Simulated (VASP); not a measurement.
# Cr (Im-3m) in VASP: a series of runs

The runs below take Cr through single point, with PBE.

All numbers are computed with VASP 6.6.1; they aren't measurements. Logs are shortened: lines on timing, memory, paths and dates and some standing lists are left out, and cuts for length are marked.

**1. The cell of the first run**

The structure is cubic, space group Im-3m (No. 229). Conventional cell: a = 2.849 Å, b = 2.849 Å, c = 2.849 Å, α = 90.00°, β = 90.00°, γ = 90.00°. Within 3.3 Å of Cr (site symmetry m-3m) lie 14 Cr at 2.47 to 2.85 Å.

**2. Single point, PBE**

INCAR reads:

```
SYSTEM = Cr
PREC     = Accurate       ! precision mode
ENCUT    = 500            ! plane-wave cutoff, eV
EDIFF    = 1E-6           ! SCF threshold, eV
ISMEAR   = 0              ! smearing method
SIGMA    = 0.1            ! smearing width, eV
LREAL    = .FALSE.        ! projectors in reciprocal space
LASPH    = .TRUE.         ! aspherical terms in the spheres
NELM     = 120            ! most SCF steps
ALGO     = Normal         ! electronic algorithm
ISIF     = 2              ! what is computed and relaxed
LWAVE    = .FALSE.        ! write WAVECAR
LCHARG   = .FALSE.        ! write CHGCAR
GGA      = PE             ! functional
NBANDS   = 12             ! bands
GGA_COMPAT= .FALSE.
```

KPOINTS reads:

```
regular mesh
0
G
  10 10 10
  0 0 0
```

POSCAR reads:

```
Cr
1.0
   -1.4244740882      1.4244740882      1.4244740882
    1.4244740882     -1.4244740882      1.4244740882
    1.4244740882      1.4244740882     -1.4244740882
Cr
1
Direct
    0.0000000000      0.0000000000      0.0000000000
```

Potentials or basis: VASP PAW PBE potentials, release 64 (Cr_pv).

Command:

```console
$ cat potpaw_PBE.64/Cr_pv/POTCAR > POTCAR
$ mpirun -np 1 vasp_std > vasp.out
```

OUTCAR:

```text
SYSTEM = Cr
   PREC = Accurate
   ENCUT = 500
   EDIFF = 1E-6
   ISMEAR = 0
   LREAL = .FALSE.
   LASPH = .TRUE.
   NELM = 120
   ISIF = 2
   GGA = PE

 ion  position               nearest neighbor table
   1  0.000  0.000  0.000-

  LATTYP: Found a body centered cubic cell.
 ALAT       =     2.8489481764

  Lattice vectors:

 A1 = (  -1.4244740882,   1.4244740882,   1.4244740882)
 A2 = (   1.4244740882,  -1.4244740882,   1.4244740882)
 A3 = (   1.4244740882,   1.4244740882,  -1.4244740882)

Analysis of symmetry for initial positions (statically):
=====================================================================
 Subroutine PRICEL returns:
 Original cell was already a primitive cell.

 Routine SETGRP: Setting up the symmetry group for a
 body centered cubic supercell.

 Subroutine GETGRP returns: Found 48 space group operations
 (whereof 48 operations were pure point group operations)
 out of a pool of 48 trial point group operations.

The static configuration has the point symmetry O_h .

Analysis of symmetry for dynamics (positions and initial velocities):
=====================================================================
 Subroutine PRICEL returns:
 Original cell was already a primitive cell.

 Routine SETGRP: Setting up the symmetry group for a
 body centered cubic supercell.

 Subroutine GETGRP returns: Found 48 space group operations
 (whereof 48 operations were pure point group operations)
 out of a pool of 48 trial point group operations.

The dynamic configuration has the point symmetry O_h .

 Subroutine INISYM returns: Found 48 space group operations
 (whereof 48 operations are pure point group operations),
 and found     1 'primitive' translations

----------------------------------------------------------------------------------------

                                     Primitive cell

  volume of cell :      11.5618

  direct lattice vectors                    reciprocal lattice vectors
    -1.424474088  1.424474088  1.424474088     0.000000000  0.351006736  0.351006736
     1.424474088 -1.424474088  1.424474088     0.351006736  0.000000000  0.351006736
     1.424474088  1.424474088 -1.424474088     0.351006736  0.351006736  0.000000000

  length of vectors
     2.467261495  2.467261495  2.467261495     0.496398486  0.496398486  0.496398486

  position of ions in fractional coordinates (direct lattice)
     0.000000000  0.000000000  0.000000000

  ion indices of the primitive-cell ions
   primitive index   ion index
                 1           1

----------------------------------------------------------------------------------------

 KPOINTS: regular mesh

Automatic generation of k-mesh.
 Grid dimensions read from file:
 generate k-points for:   10   10   10

 Generating k-lattice:

  Cartesian coordinates                     Fractional coordinates (reciprocal lattice)
     0.000000000  0.035100674  0.035100674     0.100000000  0.000000000  0.000000000
     0.035100674  0.000000000  0.035100674     0.000000000  0.100000000  0.000000000
     0.035100674  0.035100674  0.000000000     0.000000000  0.000000000  0.100000000

  Length of vectors
     0.049639849  0.049639849  0.049639849

  Shift w.r.t. Gamma in fractional coordinates (k-lattice)
     0.000000000  0.000000000  0.000000000

 Subroutine IBZKPT returns following result:
 ===========================================

 Found     47 irreducible k-points:

 Following reciprocal coordinates:
            Coordinates               Weight
  0.000000  0.000000  0.000000      1.000000
  0.100000  0.000000  0.000000     12.000000
  0.200000  0.000000  0.000000     12.000000
  0.300000  0.000000  0.000000     12.000000
  0.400000  0.000000  0.000000     12.000000
  0.500000  0.000000  0.000000      6.000000
[... 16 lines left out ...]
  0.300000  0.300000  0.100000      8.000000
 -0.300000  0.300000  0.100000     24.000000
 [... further k-points ...]
   k-points           NKPTS =     47   k-points in BZ     NKDIM =     47   number of bands    NBANDS=     12
   number of dos      NEDOS =    301   number of ions     NIONS =      1
   total plane-waves  NPLWV =   5832
   dimension x,y,z NGX =    18 NGY =   18 NGZ =   18
   dimension x,y,z NGXF=    36 NGYF=   36 NGZF=   36
   ions per type =               1
   NGX,Y,Z   is equivalent  to a cutoff of  12.13, 12.13, 12.13 a.u.
   NGXF,Y,Z  is equivalent  to a cutoff of  24.26, 24.26, 24.26 a.u.
 SYSTEM =  Cr
   PREC   = accura    normal or accurate (medium, high low for compatibility)
   ISTART =      0    job   : 0-new  1-cont  2-samecut
   ICHARG =      2    charge: 1-file 2-atom 10-const
   ISPIN  =      1    spin polarized calculation?
   LNONCOLLINEAR =      F non collinear calculations
   LSORBIT =      F    spin-orbit coupling
   LASPH  =      T    aspherical Exc in radial PAW
   ENCUT  =  500.0 eV  36.75 Ry    6.06 a.u.   4.50  4.50  4.50*2*pi/ulx,y,z
   NELM   =    120;   NELMIN=  2; NELMDL= -5     # of ELM steps
   EDIFF  = 0.1E-05   stopping-criterion for ELM
   LREAL  =      F    real-space projection
   EDIFFG = 0.1E-04   stopping-criterion for IOM
   NSW    =      0    number of steps for IOM
   IBRION =     -1    ionic relax: 0-MD 1-quasi-New 2-CG
   NFREE  =      0    steps in history (QN), initial steepest desc. (CG)
   ISIF   =      2    stress and relaxation
   ISYM   =      2    0-nonsym 1-usesym 2-fastsym
   POTIM  = 0.5000    time-step for ionic-motion
   TEBEG  =    0.0;   TEEND  =   0.0 temperature during run
   PSTRESS=    0.0 pullay stress
   NELECT =      12.0000    total number of electrons
   NUPDOWN=      -1.0000    fix difference up-down
   EMIN   =  10.00;   EMAX   =-10.00  energy-range for DOS
   EFERMI =   0.00;   METHOD = LEGACY
   ISMEAR =     0;   SIGMA  =   0.10  broadening in eV -4-tet -1-fermi 0-gaus
   EFERMI_NEDOS =   21; number of points for ismear=-14 and -15
   IALGO  =     38    algorithm
   IMIX   =      4    mixing-type and parameters
     AMIX     =   0.40;   BMIX     =  1.00
     AMIX_MAG =   1.60;   BMIX_MAG =  1.00
  volume/ion in A,a.u.               =      11.56        78.02
  Fermi-wavevector in a.u.,A,eV,Ry     =   1.657527  3.132272 37.380603  2.747397
  Thomas-Fermi vector in A             =   2.745265
   LORBIT       =      0    0 simple, 1 ext, 2 COOP (PROOUT), +10 PAW based schemes
   GGA     = PE    functional components
   LHFCALC =     F    Hartree Fock is set to
   AEXX    =    0.0000 exact exchange contribution
   IVDW    =     0    specifies the selected vdW correction
   LEPSILON=     F    determine dielectric tensor
   LRPA    =     F    only Hartree local field effects (RPA)
 non-spin polarized calculation
 Gauss-broadening in eV      SIGMA  =   0.10
  energy-cutoff  :      500.00
  volume of cell :       11.56
 maximum number of plane-waves:       321
 NGX is ok and might be reduce to    18
   NGX =  9   NGY =  9   NGZ =  9

 number of electron      11.9999993 magnetization

 Free energy of the ion-electron system (eV)
  ---------------------------------------------------
  ext. energy  EPLUGINS =         0.00000000
  ---------------------------------------------------
  free energy    TOTEN  =        -9.50875665 eV

  energy without entropy =       -9.50402117  energy(sigma->0) =       -9.50638891

 E-fermi :  10.9918     XC(G=0): -13.6717

 val. band max:       10.9352607248   @ k =   0.1000   0.1000   0.0000
 cond. band min:      11.0012862425   @ k =   0.4000   0.0000   0.0000
 fundamental gap:      0.0660255177
 Fermi energy:        10.9917546661

 k-point     1 :       0.0000    0.0000    0.0000
  band No.  band energies     occupation
      1     -31.7955      2.00000
      2     -31.7955      2.00000
      3     -31.7955      2.00000
      4       3.1048      2.00000
      5      10.0295      2.00000
      6      10.0295      2.00000
      7      10.0295      2.00000
      8      12.0787      0.00000
      9      12.0787      0.00000
     10      18.0289      0.00000
     11      33.2563      0.00000
     12      33.2563      0.00000

 k-point     2 :       0.1000    0.0000    0.0000
  band No.  band energies     occupation
      1     -31.8861      2.00000
      2     -31.8233      2.00000
      3     -31.7960      2.00000
      4       3.5378      2.00000
      5       9.8648      2.00000
      6       9.9934      2.00000
      7      10.3229      2.00000
      8      11.9100      0.00000
      9      12.0916      0.00000
     10      18.0289      0.00000
     11      32.2437      0.00000
     12      33.0700      0.00000

 k-point     3 :       0.2000    0.0000    0.0000
  band No.  band energies     occupation
      1     -32.1199      2.00000
      2     -31.8958      2.00000
      3     -31.7974      2.00000
      4       4.7014      2.00000
      5       9.4535      2.00000
      6       9.8024      2.00000
      7      11.1385      0.03798
      8      11.7248      0.00000
      9      12.1432      0.00000
     10      18.0286      0.00000
     11      29.5323      0.00000
     12      31.8868      0.00000
[... 286 lines left out ...]
 k-point    23 :       0.3000    0.3000    0.1000
  band No.  band energies     occupation
      1     -32.3688      2.00000
      2     -32.3688      2.00000
      3     -31.9870      2.00000
      4       8.0331      2.00000
      5       8.8854      2.00000
      6       8.8854      2.00000
      7      12.4055      0.00000
      8      12.4055      0.00000
      9      18.0218      0.00000
     10      19.8574      0.00000
     11      19.8574      0.00000
     12      22.3093      0.00000

 k-point    24 :      -0.3000    0.3000    0.1000
  band No.  band energies     occupation
      1     -32.3884      2.00000
      2     -32.0158      2.00000
      3     -31.8656      2.00000
      4       6.3416      2.00000
      5       9.2846      2.00000
      6       9.5750      2.00000
      7      11.3647      0.00000
      8      12.1958      0.00000
      9      12.7292      0.00000
     10      18.0279      0.00000
     11      26.1631      0.00000
     12      29.9487      0.00000

 [... further k-points ...]

------------------------ aborting loop because EDIFF is reached ----------------------------------------

  FORCE on cell =-STRESS in cart. coord.  units (eV):
  Direction    XX          YY          ZZ          XY          YZ          ZX
  --------------------------------------------------------------------------------------
  -------------------------------------------------------------------------------------
  Total       -0.0325619     -0.0325619     -0.0325619      0.0000000      0.0000000      0.0000000
  in kB       -4.5122884     -4.5122884     -4.5122884      0.0000000      0.0000000      0.0000000
  external PRESSURE =      -4.5122884 kB  Pullay stress =       0.0000000 kB

 VOLUME and BASIS-vectors are now :
 -----------------------------------------------------------------------------
  energy-cutoff  :      500.00
  volume of cell :       11.56
      direct lattice vectors                 reciprocal lattice vectors
    -1.424474088  1.424474088  1.424474088     0.000000000  0.351006736  0.351006736
     1.424474088 -1.424474088  1.424474088     0.351006736  0.000000000  0.351006736
     1.424474088  1.424474088 -1.424474088     0.351006736  0.351006736  0.000000000

 POSITION                                       TOTAL-FORCE (eV/Angst)
 -----------------------------------------------------------------------------------
      0.00000      0.00000      0.00000         0.000000     -0.000000      0.000000
 -----------------------------------------------------------------------------------
    total drift:                                0.000000      0.000000      0.000000

  FREE ENERGIE OF THE ION-ELECTRON SYSTEM (eV)
  ---------------------------------------------------
  free  energy   TOTEN  =        -9.5087566519 eV

  energy  without entropy=       -9.5040211710  energy(sigma->0) =       -9.50638891
```

Wall time 5.1 s (1 thread of Intel Xeon 6975P-C (Granite Rapids), shared host); peak memory 0.11 GiB.

Results:

* Free energy: -9.5088 eV
* Pressure: -0.5 GPa
* Band gap on the k mesh: zero (bands 6 and 7 overlap by 3.34 eV)

Caveat: an empty level that is flat over the whole mesh can mark a ghost state of the potentials, or a narrow d or f band; the run has no spin polarisation. Spin polarisation is off, so any magnetic state and its effect on volume and gap are missing.

**3. Single point, PBE**

INCAR reads:

```
SYSTEM = Cr
PREC = Accurate
ENCUT = 500
EDIFF = 1E-6
ISMEAR = 0
SIGMA = 0.1
LREAL = .FALSE.
LASPH = .TRUE.
NELM = 120
ALGO = Normal
ISIF = 2
LWAVE = .FALSE.
LCHARG = .TRUE.
GGA = PE
LELF = .TRUE.
LVHAR = .TRUE.
NBANDS = 12
GGA_COMPAT = .FALSE.
```

KPOINTS reads:

```
Automatic mesh
0
G
  20 20 20
  0 0 0
```

POSCAR reads:

```
Cr
1.0
   -1.4238877279      1.4238877279      1.4238877279
    1.4238877279     -1.4238877279      1.4238877279
    1.4238877279      1.4238877279     -1.4238877279
Cr
1
Direct
    0.0000000000      0.0000000000      0.0000000000
```

Potentials or basis: VASP PAW PBE potentials, release 64 (Cr_pv).

Command:

```console
$ cat potpaw_PBE.64/Cr_pv/POTCAR > POTCAR
$ mpirun -np 1 vasp_std > vasp.out
```

OUTCAR:

```text
SYSTEM = Cr
   PREC = Accurate
   ENCUT = 500
   EDIFF = 1E-6
   ISMEAR = 0
   LREAL = .FALSE.
   LASPH = .TRUE.
   NELM = 120
   ISIF = 2
   GGA = PE

 ion  position               nearest neighbor table
   1  0.000  0.000  0.000-

  LATTYP: Found a body centered cubic cell.
 ALAT       =     2.8477754558

  Lattice vectors:

 A1 = (  -1.4238877279,   1.4238877279,   1.4238877279)
 A2 = (   1.4238877279,  -1.4238877279,   1.4238877279)
 A3 = (   1.4238877279,   1.4238877279,  -1.4238877279)

Analysis of symmetry for initial positions (statically):
=====================================================================
 Subroutine PRICEL returns:
 Original cell was already a primitive cell.

 Routine SETGRP: Setting up the symmetry group for a
 body centered cubic supercell.

 Subroutine GETGRP returns: Found 48 space group operations
 (whereof 48 operations were pure point group operations)
 out of a pool of 48 trial point group operations.

The static configuration has the point symmetry O_h .

Analysis of symmetry for dynamics (positions and initial velocities):
=====================================================================
 Subroutine PRICEL returns:
 Original cell was already a primitive cell.

 Routine SETGRP: Setting up the symmetry group for a
 body centered cubic supercell.

 Subroutine GETGRP returns: Found 48 space group operations
 (whereof 48 operations were pure point group operations)
 out of a pool of 48 trial point group operations.

The dynamic configuration has the point symmetry O_h .

 Subroutine INISYM returns: Found 48 space group operations
 (whereof 48 operations are pure point group operations),
 and found     1 'primitive' translations

----------------------------------------------------------------------------------------

                                     Primitive cell

[... 113 lines left out ...]
   GGA     = PE    functional components
   LHFCALC =     F    Hartree Fock is set to
   AEXX    =    0.0000 exact exchange contribution
   IVDW    =     0    specifies the selected vdW correction
   LEPSILON=     F    determine dielectric tensor
   LRPA    =     F    only Hartree local field effects (RPA)
 non-spin polarized calculation
 Gauss-broadening in eV      SIGMA  =   0.10
  energy-cutoff  :      500.00
  volume of cell :       11.55
 maximum number of plane-waves:       321
 NGX is ok and might be reduce to    18
   NGX =  9   NGY =  9   NGZ =  9

 number of electron      11.9999994 magnetization

 Free energy of the ion-electron system (eV)
  ---------------------------------------------------
  ext. energy  EPLUGINS =         0.00000000
  ---------------------------------------------------
  free energy    TOTEN  =        -9.51855448 eV

  energy without entropy =       -9.51511445  energy(sigma->0) =       -9.51683446

 E-fermi :  10.9953     XC(G=0): -13.6758

 val. band max:       10.9890860969   @ k =   0.4500   0.1000   0.0000
 cond. band min:      11.0054727836   @ k =  -0.1500   0.2000   0.1000
 fundamental gap:      0.0163866867
 Fermi energy:        10.9953203388

 k-point     1 :       0.0000    0.0000    0.0000
  band No.  band energies     occupation
      1     -31.7483      2.00000
      2     -31.7483      2.00000
      3     -31.7483      2.00000
      4       3.1189      2.00000
      5      10.0657      2.00000
      6      10.0657      2.00000
      7      10.0657      2.00000
      8      12.1204      0.00000
      9      12.1204      0.00000
     10      18.0842      0.00000
     11      33.2814      0.00000
     12      33.2814      0.00000
[... 331 lines left out ...]
 k-point    24 :       0.2500    0.1000   -0.0000
  band No.  band energies     occupation
      1     -32.3667      2.00000
      2     -31.9476      2.00000
      3     -31.7829      2.00000
      4       6.3096      2.00000
      5       9.0172      2.00000
      6       9.5378      2.00000
      7      11.7442      0.00000
      8      12.3987      0.00000
      9      12.7345      0.00000
     10      18.0831      0.00000
     11      26.0611      0.00000
     12      29.1720      0.00000

 [... further k-points ...]

------------------------ aborting loop because EDIFF is reached ----------------------------------------

  FORCE on cell =-STRESS in cart. coord.  units (eV):
  Direction    XX          YY          ZZ          XY          YZ          ZX
  --------------------------------------------------------------------------------------
  -------------------------------------------------------------------------------------
  Total       -0.0915353     -0.0915353     -0.0915353      0.0000000     -0.0000000      0.0000000
  in kB      -12.7002396    -12.7002396    -12.7002396      0.0000000     -0.0000000      0.0000000
  external PRESSURE =     -12.7002396 kB  Pullay stress =       0.0000000 kB

 VOLUME and BASIS-vectors are now :
 -----------------------------------------------------------------------------
  energy-cutoff  :      500.00
  volume of cell :       11.55
      direct lattice vectors                 reciprocal lattice vectors
    -1.423887728  1.423887728  1.423887728     0.000000000  0.351151281  0.351151281
     1.423887728 -1.423887728  1.423887728     0.351151281  0.000000000  0.351151281
     1.423887728  1.423887728 -1.423887728     0.351151281  0.351151281  0.000000000

 POSITION                                       TOTAL-FORCE (eV/Angst)
 -----------------------------------------------------------------------------------
      0.00000      0.00000      0.00000         0.000000      0.000000      0.000000
 -----------------------------------------------------------------------------------
    total drift:                                0.000000      0.000000      0.000000

  FREE ENERGIE OF THE ION-ELECTRON SYSTEM (eV)
  ---------------------------------------------------
  free  energy   TOTEN  =        -9.5185544776 eV

  energy  without entropy=       -9.5151144523  energy(sigma->0) =       -9.51683446
```

stdout:

```text
POSCAR found type information on POSCAR Cr
 POSCAR found :  1 types and       1 ions
 scaLAPACK will be used
 LDA part: xc-table for (Slater+PW92), standard interpolation
 POSCAR, INCAR and KPOINTS ok, starting setup
 FFT: planning ... GRIDC
 FFT: planning ... GRID_SOFT
 FFT: planning ... GRID
 WAVECAR not read
 entering main loop
```

Wall time 13 s (1 thread of Intel Xeon 6975P-C (Granite Rapids), shared host); peak memory 0.13 GiB.

Results:

- Free energy: -9.5186 eV
- Pressure: -1.3 GPa
- Band gap on the k mesh: zero (bands 6 and 7 overlap by 3.36 eV)

Caveat: an empty level that is flat over the whole mesh can mark a ghost state of the potentials, or a narrow d or f band; the run has no spin polarisation.
